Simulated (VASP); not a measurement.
# VN2 (P1) in VASP: a series of runs

Runs on VN2. Level: PBE. Tasks: single point.

All numbers are computed with VASP 6.6.1; they aren't measurements. Logs are shortened: lines on timing, memory, paths and dates and some standing lists are left out, and cuts for length are marked.

**1. The cell of the first run**

The typed cell holds 6 atoms: a = 3.974 Å, b = 3.956 Å, c = 3.960 Å, α = 113.92°, β = 112.89°, γ = 102.81°.

**2. Single point, PBE**

File INCAR:

```
PREC = Accurate ; ENCUT = 600
EDIFF = 1E-6 ; ISMEAR = 0
SIGMA = 0.1 ; LREAL = F
LASPH = T ; NELM = 120
ALGO = Normal ; ISIF = 2
LWAVE = F ; LCHARG = F
GGA = PE ; NBANDS = 32
GGA_COMPAT = F
```

File KPOINTS:

```
Automatic mesh
0
Gamma
  4 4 4
```

File POSCAR:

```
VN2
1.0
   -2.1920233894      2.1991763020      2.4806609728
    2.1557280436     -2.2182887917      2.4658272371
    2.1603039889      2.1865693912     -2.4971605363
V N
2 4
Direct
    0.2165747823      0.2259589149     -0.0436031230
    0.7353071408      0.7427617919     -0.0219732830
    0.1090856213      0.6117064723      0.7149910223
    0.6278490866      0.8840616273      0.4931152238
    0.8668584183      0.3589550303      0.2489834125
    0.3663228169      0.1069604857      0.4991519374
```

Potentials or basis: VASP PAW PBE potentials, release 64 (V_sv, N).

Command:

```
> cat potpaw_PBE.64/V_sv/POTCAR potpaw_PBE.64/N/POTCAR > POTCAR
> mpirun -np 1 vasp_std > vasp.out
```

OUTCAR:

```text
PREC = Accurate
   ENCUT = 600
   EDIFF = 1E-6
   ISMEAR = 0
   LREAL = F
   LASPH = T
   NELM = 120
   ISIF = 2
   GGA = PE

 ion  position               nearest neighbor table
   1  0.217  0.226  0.956-   4 1.98   6 2.03   3 2.08   3 2.14   5 2.15   5 2.21   4 2.21   6 2.27
                             2 2.44   2 2.51
   2  0.735  0.743  0.978-   5 2.06   6 2.10   4 2.12   4 2.13   3 2.13   6 2.14   3 2.16   5 2.23
                             1 2.44   1 2.51
   3  0.109  0.612  0.715-   5 1.42   1 2.08   2 2.13   1 2.14   2 2.16
   4  0.628  0.884  0.493-   6 1.51   1 1.98   2 2.12   2 2.13   1 2.21
   5  0.867  0.359  0.249-   3 1.42   2 2.06   1 2.15   1 2.21   2 2.23
   6  0.366  0.107  0.499-   4 1.51   1 2.03   2 2.10   2 2.14   1 2.27

  LATTYP: Found a triclinic cell.
 ALAT       =     3.8998061732
 B/A-ratio  =     1.5663891863
 C/A-ratio  =     1.0191006827
 COS(alpha) =     0.0026897745
 COS(beta)  =     0.3991678498
 COS(gamma) =     0.7732182399

  Lattice vectors:

 A1 = (   2.1240086431,   2.1674569015,   2.4493276736)
 A2 = (   4.2843126320,   4.3540262927,  -0.0478328627)
 A3 = (  -2.1920233894,   2.1991763020,   2.4806609728)

Analysis of symmetry for initial positions (statically):
=====================================================================
 Subroutine PRICEL returns:
 Original cell was already a primitive cell.

 Routine SETGRP: Setting up the symmetry group for a
 triclinic supercell.

 Subroutine GETGRP returns: Found  1 space group operations
 (whereof  1 operations were pure point group operations)
 out of a pool of  2 trial point group operations.

The static configuration has the point symmetry C_1 .

Analysis of symmetry for dynamics (positions and initial velocities):
=====================================================================
 Subroutine PRICEL returns:
 Original cell was already a primitive cell.

 Routine SETGRP: Setting up the symmetry group for a
 triclinic supercell.

 Subroutine GETGRP returns: Found  1 space group operations
 (whereof  1 operations were pure point group operations)
 out of a pool of  2 trial point group operations.

The dynamic configuration has the point symmetry C_1 .

 Subroutine INISYM returns: Found  1 space group operations
 (whereof  1 operations are pure point group operations),
 and found     1 'primitive' translations

[... 99 lines left out ...]
   LASPH  =      T    aspherical Exc in radial PAW
   ENCUT  =  600.0 eV  44.10 Ry    6.64 a.u.   7.94  7.90  7.91*2*pi/ulx,y,z
   NELM   =    120;   NELMIN=  2; NELMDL= -5     # of ELM steps
   EDIFF  = 0.1E-05   stopping-criterion for ELM
   LREAL  =      F    real-space projection
   EDIFFG = 0.1E-04   stopping-criterion for IOM
   NSW    =      0    number of steps for IOM
   IBRION =     -1    ionic relax: 0-MD 1-quasi-New 2-CG
   NFREE  =      0    steps in history (QN), initial steepest desc. (CG)
   ISIF   =      2    stress and relaxation
   ISYM   =      2    0-nonsym 1-usesym 2-fastsym
   POTIM  = 0.5000    time-step for ionic-motion
   TEBEG  =    0.0;   TEEND  =   0.0 temperature during run
   PSTRESS=    0.0 pullay stress
   NELECT =      46.0000    total number of electrons
   NUPDOWN=      -1.0000    fix difference up-down
   EMIN   =  10.00;   EMAX   =-10.00  energy-range for DOS
   EFERMI =   0.00;   METHOD = LEGACY
   ISMEAR =     0;   SIGMA  =   0.10  broadening in eV -4-tet -1-fermi 0-gaus
   EFERMI_NEDOS =   21; number of points for ismear=-14 and -15
   IALGO  =     38    algorithm
   IMIX   =      4    mixing-type and parameters
     AMIX     =   0.40;   BMIX     =  1.00
     AMIX_MAG =   1.60;   BMIX_MAG =  1.00
  volume/ion in A,a.u.               =       7.80        52.65
  Fermi-wavevector in a.u.,A,eV,Ry     =   1.627596  3.075711 36.042774  2.649069
  Thomas-Fermi vector in A             =   2.720365
   LORBIT       =      0    0 simple, 1 ext, 2 COOP (PROOUT), +10 PAW based schemes
   GGA     = PE    functional components
   LHFCALC =     F    Hartree Fock is set to
   AEXX    =    0.0000 exact exchange contribution
   IVDW    =     0    specifies the selected vdW correction
   LEPSILON=     F    determine dielectric tensor
   LRPA    =     F    only Hartree local field effects (RPA)
 non-spin polarized calculation
 Gauss-broadening in eV      SIGMA  =   0.10
  energy-cutoff  :      600.00
  volume of cell :       46.81
 maximum number of plane-waves:      1580
   NGX = 15   NGY = 15   NGZ = 15

 number of electron      46.0000004 magnetization

 Free energy of the ion-electron system (eV)
  ---------------------------------------------------
  ext. energy  EPLUGINS =         0.00000000
  ---------------------------------------------------
  free energy    TOTEN  =       -52.91274490 eV

  energy without entropy =      -52.90118518  energy(sigma->0) =      -52.90696504

 E-fermi :  11.0833     XC(G=0): -13.5816

 val. band max:       11.0807320602   @ k =   0.2500   0.2500   0.2500
 cond. band min:      11.0922173350   @ k =   0.5000  -0.0000  -0.0000
 fundamental gap:      0.0114852748
 Fermi energy:        11.0833439882

 k-point     1 :       0.0000    0.0000    0.0000
  band No.  band energies     occupation
      1     -54.4871      2.00000
      2     -54.3175      2.00000
      3     -28.5760      2.00000
      4     -28.3861      2.00000
      5     -28.3564      2.00000
      6     -28.3245      2.00000
[... 829 lines left out ...]
     31      14.4128      0.00000
     32      14.6404      0.00000

 [... further k-points ...]
[... 5 lines left out ...]
  --------------------------------------------------------------------------------------
  -------------------------------------------------------------------------------------
  Total       -1.6835674     -2.5501344      0.7807068      1.2741629      0.0736113      0.7691805
  in kB      -57.6233777    -87.2833223     26.7212130     43.6107087      2.5194892     26.3267033
  external PRESSURE =     -39.3951623 kB  Pullay stress =       0.0000000 kB

 VOLUME and BASIS-vectors are now :
 -----------------------------------------------------------------------------
  energy-cutoff  :      600.00
  volume of cell :       46.81
      direct lattice vectors                 reciprocal lattice vectors
    -2.192023389  2.199176302  2.480660973     0.003155727  0.228798190  0.203070825
     2.155728044 -2.218288792  2.465827237     0.233192475  0.002453568  0.203884181
     2.160303989  2.186569391 -2.497160536     0.233401352  0.229709227  0.002600168

 POSITION                                       TOTAL-FORCE (eV/Angst)
 -----------------------------------------------------------------------------------
      2.07848      2.06627     -1.29385         1.499013      1.980181      0.246666
      2.10222      2.10793      1.21328        -0.443827      0.838459     -0.074006
      2.62415      0.44633     -0.00648        -0.723234     -0.770198     -0.557910
      1.59482      0.49788      2.50604         0.721352     -2.357050     -1.580638
     -0.58848      1.65453      2.41375         0.841236      0.014810      0.710341
      0.50591      1.65977     -0.07399        -1.894539      0.293798      1.255548
 -----------------------------------------------------------------------------------
    total drift:                                0.000054      0.000387      0.000092

  FREE ENERGIE OF THE ION-ELECTRON SYSTEM (eV)
  ---------------------------------------------------
  free  energy   TOTEN  =       -52.9127449045 eV

  energy  without entropy=      -52.9011851804  energy(sigma->0) =      -52.90696504
```

stdout:

```text
POSCAR found type information on POSCAR V N
 POSCAR found :  2 types and       6 ions
 scaLAPACK will be used
 LDA part: xc-table for (Slater+PW92), standard interpolation
 POSCAR, INCAR and KPOINTS ok, starting setup
 FFT: planning ... GRIDC
 FFT: planning ... GRID_SOFT
 FFT: planning ... GRID
 WAVECAR not read
 entering main loop
```

Wall time 56 s (1 thread of Intel Xeon 8481C, shared host); peak memory 0.2 GiB.

What came out:

- Free energy: -52.9127 eV
- Pressure: -3.9 GPa
- Largest force: 2.928 eV/Å
- Band gap on the k mesh: zero (bands 23 and 24 overlap by 0.40 eV)

Forces on the atoms (eV/Å):
```
V    1.499  1.980  0.247
V   -0.444  0.838 -0.074
N   -0.723 -0.770 -0.558
N    0.721 -2.357 -1.581
N    0.841  0.015  0.710
N   -1.895  0.294  1.256
```

Stress tensor (GPa, compression positive):
```
-5.76  4.36  2.63
 4.36 -8.73  0.25
 2.63  0.25  2.67
```

Caveat: the k points lie up to 0.49 Å⁻¹ apart; the run has no spin polarisation; forces of over 1 eV/Å act on the atoms, so gaps and moduli don't describe the material at rest. With open d or f shells a metallic result of PBE can be an artefact of self-interaction; +U or a hybrid may open a gap.

**3. Single point, PBE**

File INCAR:

```
SYSTEM = VN2
PREC = Accurate
ENCUT = 600
EDIFF = 1E-6
ISMEAR = 0
SIGMA = 0.1
LREAL = .False.
LASPH = .True.
NELM = 120
ALGO = Normal
ISIF = 2
LWAVE = .False.
LCHARG = .True.
GGA = PE
LELF = .True.
LVHAR = .True.
NBANDS = 32
GGA_COMPAT = .False.
```

File KPOINTS:

```
regular mesh
0
Gamma
  6 6 6
  0 0 0
```

POSCAR is that of step 2.

Potentials or basis: VASP PAW PBE potentials, release 64 (V_sv, N).

Command:

```
> cat potpaw_PBE.64/V_sv/POTCAR potpaw_PBE.64/N/POTCAR > POTCAR
> mpirun -np 1 vasp_std > vasp.out
```

It took 3.7 min on 1 thread of Intel Xeon 8481C, shared host; peak memory 0.29 GiB.

Results (log left out):

* Free energy: -52.9300 eV
* Pressure: -3.9 GPa
* Largest force: 2.935 eV/Å
* Band gap on the k mesh: zero (bands 23 and 24 overlap by 0.39 eV)

Forces on the atoms (eV/Å):
```
V    1.488  2.023  0.316
V   -0.438  0.792 -0.115
N   -0.737 -0.768 -0.577
N    0.726 -2.350 -1.600
N    0.846  0.014  0.711
N   -1.884  0.289  1.265
```

Stress tensor (GPa, compression positive):
```
-6.35  3.87  2.78
 3.87 -9.25  0.34
 2.78  0.34  3.75
```

Levels at points of the mesh, in eV from the Fermi level:
| k point | band 21 | band 22 | band 23 | band 24 | band 25 | band 26 |
| --- | --- | --- | --- | --- | --- | --- |
| (0.00, 0.00, 0.00) | -2.68 | -2.61 | -2.19 | 0.78 | 0.99 | 1.05 |
| (0.50, 0.00, 0.00) | -3.12 | -2.69 | 0.03 | 0.30 | 0.61 | 0.92 |
| (0.00, 0.50, 0.00) | -3.06 | -2.88 | 0.13 | 0.32 | 0.56 | 0.92 |
| (0.50, 0.50, 0.00) | -2.94 | -2.66 | -1.38 | -0.14 | 0.85 | 1.16 |
| (0.00, 0.00, 0.50) | -2.53 | -2.27 | -1.45 | 0.08 | 0.92 | 1.07 |
| (0.50, 0.00, 0.50) | -3.04 | -2.77 | -0.20 | 0.31 | 0.66 | 0.87 |
| (0.00, 0.50, 0.50) | -3.18 | -2.99 | 0.25 | 0.32 | 0.61 | 0.68 |
| (0.50, 0.50, 0.50) | -1.84 | -0.36 | -0.27 | -0.02 | 0.07 | 0.38 |

Caveat: the stress differs along the axes, from -9 to 4 GPa; the run has no spin polarisation; forces of over 1 eV/Å act on the atoms, so gaps and moduli don't describe the material at rest. With open d or f shells a metallic result of PBE can be an artefact of self-interaction; +U or a hybrid may open a gap.
